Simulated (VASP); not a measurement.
# Zr11Cu2Pt3 (P1) in VASP: single point with PBE

Aim: the single point of Zr11Cu2Pt3 with PBE.

All numbers are computed with VASP 6.6.1; they aren't measurements. Logs are shortened: lines on timing, memory, paths and dates and some standing lists are left out, and cuts for length are marked.

## Step 1: The cell of the first run

The typed cell holds 16 atoms: a = 7.786 Å, b = 6.427 Å, c = 6.428 Å, α = 85.21°, β = 88.78°, γ = 88.77°.

## Step 2: Single point, PBE

File INCAR:

```
ALGO = All
EDIFF = 1E-6
ENCUT = 590
GGA = PE
GGA_COMPAT = False
ISEARCH = 1
ISIF = 2
ISMEAR = 0
ISYM = 0
KPAR = 2
LASPH = True
LCHARG = False
LREAL = False
LWAVE = False
NBANDS = 106
NELM = 300
PREC = Accurate
SIGMA = 0.1
```

File KPOINTS:

```
Automatic mesh
0
Gamma
  2 2 2
  0.5 0.5 0.5
```

File POSCAR:

```
Zr11Cu2Pt3
1.0
    7.7856367177      0.0742577739      0.0737438603
    0.0742577739      6.4206316143      0.2679216248
    0.0737438603      0.2679216248      6.4216406174
Cu Zr Pt
2 11 3
Direct
    1.0520277711      0.5074500551      0.0064736674
    0.7834136351      0.7359583090      0.2350610309
    0.9988532169      0.0615945601      0.9404337049
    0.4994637736     -0.0186499242      1.0102483291
    0.2297512712      0.2219561509      0.2926314453
    0.4667342860      0.5084648837      1.0076767094
    0.5414128132     -0.0126697636      0.4863220936
    0.7789440382      0.2877634417      0.2105320310
   -0.0018113863      0.4416365683      0.5603144514
    0.2014928748      0.7626853175      0.2617499702
    0.4998630076      0.5112750527      0.4805210980
    0.2296878683      0.7931698642      0.7209286654
    0.7789604271      0.7118296707      0.7871974058
   -0.0580099768     -0.0162802647      0.4827968879
    0.2831787971      0.2609885238      0.7597439025
    0.7116007588      0.2527060346      0.7519380208
```

Potentials or basis: VASP PAW PBE potentials, release 64 (Cu, Zr_sv, Pt).

Launch:

```console
cat potpaw_PBE.64/Cu/POTCAR potpaw_PBE.64/Zr_sv/POTCAR potpaw_PBE.64/Pt/POTCAR > POTCAR
mpirun -np 4 vasp_std > vasp.out
```

OUTCAR:

```text
EDIFF = 1E-6
   ENCUT = 590
   GGA = PE
   ISIF = 2
   ISMEAR = 0
   ISYM = 0
   LASPH = True
   LREAL = False
   NELM = 300
   PREC = Accurate

 ion  position               nearest neighbor table
   1  0.052  0.507  0.006-  10 2.71  13 2.82   8 2.82  12 2.84   5 2.85  15 2.90   3 2.97   9 2.97
                             6 3.23
   2  0.783  0.736  0.235-  14 2.68  13 2.90   8 2.90   7 2.99  11 3.01   4 3.01   9 3.18   3 3.18
                            10 3.27   6 3.32
   3  0.999  0.062  0.940-  15 2.77  16 2.78   8 2.87  12 2.89   1 2.97  14 3.07  13 3.09  10 3.13
                             5 3.17   2 3.18   9 3.31  14 3.50
   4  0.499  0.981  0.010-  16 2.84  15 2.86   2 3.01   6 3.06   7 3.09  10 3.09  13 3.15  12 3.16
                             5 3.20   8 3.32   7 3.37   6 3.39
   5  0.230  0.222  0.293-   1 2.85   9 2.89  14 2.93  10 2.99   7 3.06  15 3.07   6 3.10  11 3.16
                             3 3.17   4 3.20  15 3.43  10 3.47   8 3.57  12 3.73
   6  0.467  0.508  0.008-  15 2.78  16 3.04   8 3.05  13 3.05   4 3.06  11 3.06  12 3.10   5 3.10
                            10 3.12   1 3.23   2 3.32   4 3.39  11 3.39
   7  0.541  0.987  0.486-  16 2.87   2 2.99   5 3.06  12 3.06  11 3.09   4 3.09  14 3.12   8 3.12
                            13 3.12  15 3.23  11 3.37   4 3.37  10 3.44
   8  0.779  0.288  0.211-  14 2.81   1 2.82   3 2.87   2 2.90  16 3.03   6 3.05   9 3.09   7 3.12
                            11 3.15   4 3.32  16 3.50   5 3.57  13 3.69
   9  0.998  0.442  0.560-  15 2.77  16 2.78  13 2.87   5 2.89   1 2.97  14 3.07   8 3.09  10 3.13
                            12 3.17   2 3.18   3 3.31  14 3.50
  10  0.201  0.763  0.262-   1 2.71  14 2.87  12 2.99   5 2.99   4 3.09  11 3.10   6 3.12   3 3.13
                             9 3.13   2 3.27   7 3.44   5 3.47  12 3.47
  11  0.500  0.511  0.481-  16 2.84  15 2.86   2 3.01   6 3.06   7 3.09  10 3.10   8 3.15   5 3.16
                            12 3.20  13 3.32   7 3.37   6 3.39
  12  0.230  0.793  0.721-   1 2.84   3 2.89  14 2.93  10 2.99   7 3.06  15 3.08   6 3.10   4 3.16
                             9 3.17  11 3.20  15 3.43  10 3.47  13 3.57   5 3.73
  13  0.779  0.712  0.787-  14 2.81   1 2.82   9 2.87   2 2.90  16 3.04   6 3.05   3 3.09   7 3.12
                             4 3.15  11 3.32  16 3.49  12 3.57   8 3.69
  14  0.942  0.984  0.483-   2 2.68   8 2.81  13 2.81  10 2.87  12 2.93   5 2.93   9 3.07   3 3.07
                            16 3.07   7 3.12   9 3.50   3 3.50
  15  0.283  0.261  0.760-   3 2.77   9 2.77   6 2.78  11 2.86   4 2.86   1 2.90   5 3.07  12 3.08
                             7 3.23  16 3.33  12 3.43   5 3.43
  16  0.712  0.253  0.752-   9 2.78   3 2.78  11 2.84   4 2.84   7 2.87   8 3.03  13 3.04   6 3.04
                            14 3.07  15 3.33  13 3.49   8 3.50

IMPORTANT INFORMATION: All symmetrisations will be switched off!
NOSYMM: (Re-)initialisation of all symmetry stuff for point group C_1.

----------------------------------------------------------------------------------------

                                     Primitive cell

  volume of cell :     320.3832

  direct lattice vectors                    reciprocal lattice vectors
     7.785636718  0.074257774  0.073743860     0.128468664 -0.001426726 -0.001415764
     0.074257774  6.420631614  0.267921625    -0.001426726  0.156035387 -0.006493674
     0.073743860  0.267921625  6.421640617    -0.001415764 -0.006493674  0.156010630

  length of vectors
     7.786340056  6.426648158  6.427650300     0.128484387  0.156176968  0.156152134

  position of ions in fractional coordinates (direct lattice)
     0.052027771  0.507450055  0.006473667
     0.783413635  0.735958309  0.235061031
     0.998853217  0.061594560  0.940433705
     0.499463774  0.981350076  0.010248329
     0.229751271  0.221956151  0.292631445
     0.466734286  0.508464884  0.007676709
[... 8 lines left out ...]
     0.283178797  0.260988524  0.759743902
     0.711600759  0.252706035  0.751938021

  ion indices of the primitive-cell ions
   primitive index   ion index
                 1           1
                 2           2
                 3           3
                 4           4
                 5           5
                 6           6
[... 8 lines left out ...]
                15          15
                16          16

----------------------------------------------------------------------------------------

 KPOINTS: Automatic mesh

Automatic generation of k-mesh.
 Grid dimensions read from file:
 generate k-points for:    2    2    2

 Generating k-lattice:

  Cartesian coordinates                     Fractional coordinates (reciprocal lattice)
     0.064234332 -0.000713363 -0.000707882     0.500000000 -0.000000000  0.000000000
    -0.000713363  0.078017694 -0.003246837     0.000000000  0.500000000  0.000000000
    -0.000707882 -0.003246837  0.078005315     0.000000000 -0.000000000  0.500000000

  Length of vectors
     0.064242193  0.078088484  0.078076067

  Shift w.r.t. Gamma in fractional coordinates (k-lattice)
     0.500000000  0.500000000  0.500000000

 Subroutine IBZKPT returns following result:
 ===========================================

 Found      4 irreducible k-points:

 Following reciprocal coordinates:
            Coordinates               Weight
  0.250000  0.250000  0.250000      2.000000
 -0.250000  0.250000  0.250000      2.000000
  0.250000 -0.250000  0.250000      2.000000
 -0.250000 -0.250000  0.250000      2.000000
   k-points           NKPTS =      4   k-points in BZ     NKDIM =      4   number of bands    NBANDS=    106
   number of dos      NEDOS =    301   number of ions     NIONS =     16
   total plane-waves  NPLWV = 186624
   dimension x,y,z NGX =    64 NGY =   54 NGZ =   54
   dimension x,y,z NGXF=   128 NGYF=  108 NGZF=  108
   ions per type =               2  11   3
   NGX,Y,Z   is equivalent  to a cutoff of  13.66, 13.97, 13.97 a.u.
   NGXF,Y,Z  is equivalent  to a cutoff of  27.33, 27.94, 27.93 a.u.
 SYSTEM =  unknown system
   PREC   = accura    normal or accurate (medium, high low for compatibility)
   ISTART =      0    job   : 0-new  1-cont  2-samecut
   ICHARG =      2    charge: 1-file 2-atom 10-const
   ISPIN  =      1    spin polarized calculation?
   LNONCOLLINEAR =      F non collinear calculations
   LSORBIT =      F    spin-orbit coupling
   LASPH  =      T    aspherical Exc in radial PAW
   ENCUT  =  590.0 eV  43.36 Ry    6.59 a.u.  15.42 12.73 12.73*2*pi/ulx,y,z
   NELM   =    300;   NELMIN=  2; NELMDL= -5     # of ELM steps
   EDIFF  = 0.1E-05   stopping-criterion for ELM
   LREAL  =      F    real-space projection
   EDIFFG = 0.1E-04   stopping-criterion for IOM
   NSW    =      0    number of steps for IOM
   IBRION =     -1    ionic relax: 0-MD 1-quasi-New 2-CG
   NFREE  =      0    steps in history (QN), initial steepest desc. (CG)
   ISIF   =      2    stress and relaxation
   ISYM   =      0    0-nonsym 1-usesym 2-fastsym
   POTIM  = 0.5000    time-step for ionic-motion
   TEBEG  =    0.0;   TEEND  =   0.0 temperature during run
   PSTRESS=    0.0 pullay stress
   NELECT =     184.0000    total number of electrons
   NUPDOWN=      -1.0000    fix difference up-down
   EMIN   =  10.00;   EMAX   =-10.00  energy-range for DOS
   EFERMI =   0.00;   METHOD = LEGACY
   ISMEAR =     0;   SIGMA  =   0.10  broadening in eV -4-tet -1-fermi 0-gaus
   EFERMI_NEDOS =   21; number of points for ismear=-14 and -15
   IALGO  =     58    algorithm
   IMIX   =      4    mixing-type and parameters
     AMIX     =   0.40;   BMIX     =  1.00
     AMIX_MAG =   1.60;   BMIX_MAG =  1.00
  volume/ion in A,a.u.               =      20.02       135.13
  Fermi-wavevector in a.u.,A,eV,Ry     =   1.360789  2.571519 25.194550  1.851747
  Thomas-Fermi vector in A             =   2.487421
   LORBIT       =      0    0 simple, 1 ext, 2 COOP (PROOUT), +10 PAW based schemes
   GGA     = PE    functional components
   LHFCALC =     F    Hartree Fock is set to
   AEXX    =    0.0000 exact exchange contribution
   IVDW    =     0    specifies the selected vdW correction
   LEPSILON=     F    determine dielectric tensor
   LRPA    =     F    only Hartree local field effects (RPA)
 non-spin polarized calculation
 Gauss-broadening in eV      SIGMA  =   0.10
  energy-cutoff  :      590.00
  volume of cell :      320.38
 maximum number of plane-waves:     10434
 NGX is ok and might be reduce to    64

 number of electron     184.0000010 magnetization

 Free energy of the ion-electron system (eV)
  ---------------------------------------------------
  ext. energy  EPLUGINS =         0.00000000
  ---------------------------------------------------
  free energy    TOTEN  =      -124.86772379 eV

  energy without entropy =     -124.80546365  energy(sigma->0) =     -124.83659372

 E-fermi :   9.2309     XC(G=0): -11.6034

 val. band max:        9.2057160806   @ k =  -0.2500   0.2500   0.2500
 cond. band min:       9.3205522118   @ k =   0.2500   0.2500   0.2500
 fundamental gap:      0.1148361312
 Fermi energy:         9.2309163124

 k-point     1 :       0.2500    0.2500    0.2500
  band No.  band energies     occupation
      1     -39.5017      2.00000
      2     -39.4784      2.00000
      3     -39.4403      2.00000
      4     -39.3966      2.00000
      5     -39.3910      2.00000
      6     -39.3648      2.00000
[... 96 lines left out ...]
    103      10.5488      0.00000
    104      10.6840      0.00000

 k-point     2 :      -0.2500    0.2500    0.2500
  band No.  band energies     occupation
      1     -39.4973      2.00000
      2     -39.4792      2.00000
      3     -39.4487      2.00000
      4     -39.3969      2.00000
      5     -39.3860      2.00000
      6     -39.3641      2.00000
[... 96 lines left out ...]
    103      10.5444      0.00000
    104      10.7721      0.00000

 k-point     3 :       0.2500   -0.2500    0.2500
  band No.  band energies     occupation
      1     -39.5057      2.00000
      2     -39.4696      2.00000
      3     -39.4406      2.00000
      4     -39.4092      2.00000
      5     -39.3850      2.00000
      6     -39.3648      2.00000
[... 96 lines left out ...]
    103      10.5986      0.00000
    104      10.6796      0.00000

 k-point     4 :      -0.2500   -0.2500    0.2500
  band No.  band energies     occupation
      1     -39.5057      2.00000
      2     -39.4696      2.00000
      3     -39.4405      2.00000
      4     -39.4094      2.00000
      5     -39.3848      2.00000
      6     -39.3651      2.00000
[... 96 lines left out ...]
    103      10.5910      0.00000
    104      10.7008      0.00000
 [bands above 104 left out]

------------------------ aborting loop because EDIFF is reached ----------------------------------------

  FORCE on cell =-STRESS in cart. coord.  units (eV):
  Direction    XX          YY          ZZ          XY          YZ          ZX
  --------------------------------------------------------------------------------------
  -------------------------------------------------------------------------------------
  Total        0.4782715      0.0074381      0.0041461     -0.0076526      0.0786357     -0.0113489
  in kB        2.3917471      0.0371964      0.0207337     -0.0382691      0.3932425     -0.0567539
  external PRESSURE =       0.8165590 kB  Pullay stress =       0.0000000 kB

 VOLUME and BASIS-vectors are now :
 -----------------------------------------------------------------------------
  energy-cutoff  :      590.00
  volume of cell :      320.38
      direct lattice vectors                 reciprocal lattice vectors
     7.785636718  0.074257774  0.073743860     0.128468664 -0.001426726 -0.001415764
     0.074257774  6.420631614  0.267921625    -0.001426726  0.156035387 -0.006493674
     0.073743860  0.267921625  6.421640617    -0.001415764 -0.006493674  0.156010630

 POSITION                                       TOTAL-FORCE (eV/Angst)
 -----------------------------------------------------------------------------------
      0.44323      3.26375      0.18137         0.011944      0.003416      0.005018
      6.17136      4.84647      1.76443        -0.008861      0.000212     -0.000896
      7.85063      0.72161      6.12929         0.009793      0.017386     -0.016487
      3.96227      6.34072      0.36557        -0.009988      0.028244     -0.028195
      1.82682      1.52056      1.95558         0.005369     -0.015117      0.012494
      3.67215      3.30138      0.21994        -0.004741     -0.015739     -0.017420
[... 8 lines left out ...]
      2.28013      1.90029      4.96961        -0.000186     -0.013276     -0.013202
      5.61448      1.87683      4.94886         0.002491      0.002978      0.004522
 -----------------------------------------------------------------------------------
    total drift:                                0.001016     -0.001692     -0.000270

  FREE ENERGIE OF THE ION-ELECTRON SYSTEM (eV)
  ---------------------------------------------------
  free  energy   TOTEN  =      -124.8677237910 eV

  energy  without entropy=     -124.8054659735  energy(sigma->0) =     -124.83659488
```

Wall time 2 min (4 MPI ranks of Intel Xeon Platinum 8488C (Sapphire Rapids), shared host); peak memory 0.44 GiB.

Results:

```yaml
Free_energy: -124.8677 eV
Pressure: 0.1 GPa
Largest_force: 0.041 eV/Å
Band_gap_on_the_k_mesh: zero (bands 92 and 93 overlap by 0.14 eV)
```

Forces in eV/Å, atoms in the order of the input:
```
Cu   0.012  0.003  0.005
Cu  -0.009  0.000 -0.001
Zr   0.010  0.017 -0.016
Zr  -0.010  0.028 -0.028
Zr   0.005 -0.015  0.012
Zr  -0.005 -0.016 -0.017
Zr   0.005  0.016  0.020
Zr  -0.014 -0.018 -0.001
Zr   0.015 -0.016  0.021
Zr   0.013  0.015  0.014
Zr  -0.010 -0.025  0.025
Zr   0.008  0.014 -0.016
Zr  -0.015  0.002 -0.015
Pt  -0.007  0.005  0.005
Pt   0.000 -0.013 -0.013
Pt   0.002  0.003  0.005
```

Stress tensor (GPa, compression positive):
```
 0.24  0.00 -0.01
 0.00  0.00  0.04
-0.01  0.04  0.00
```

Caveat: the k points lie up to 0.49 Å⁻¹ apart; spin-orbit coupling is left out, which moves the levels of the heavy elements.

The gap in the log of VASP goes by the Fermi energy; the results here count the filled bands.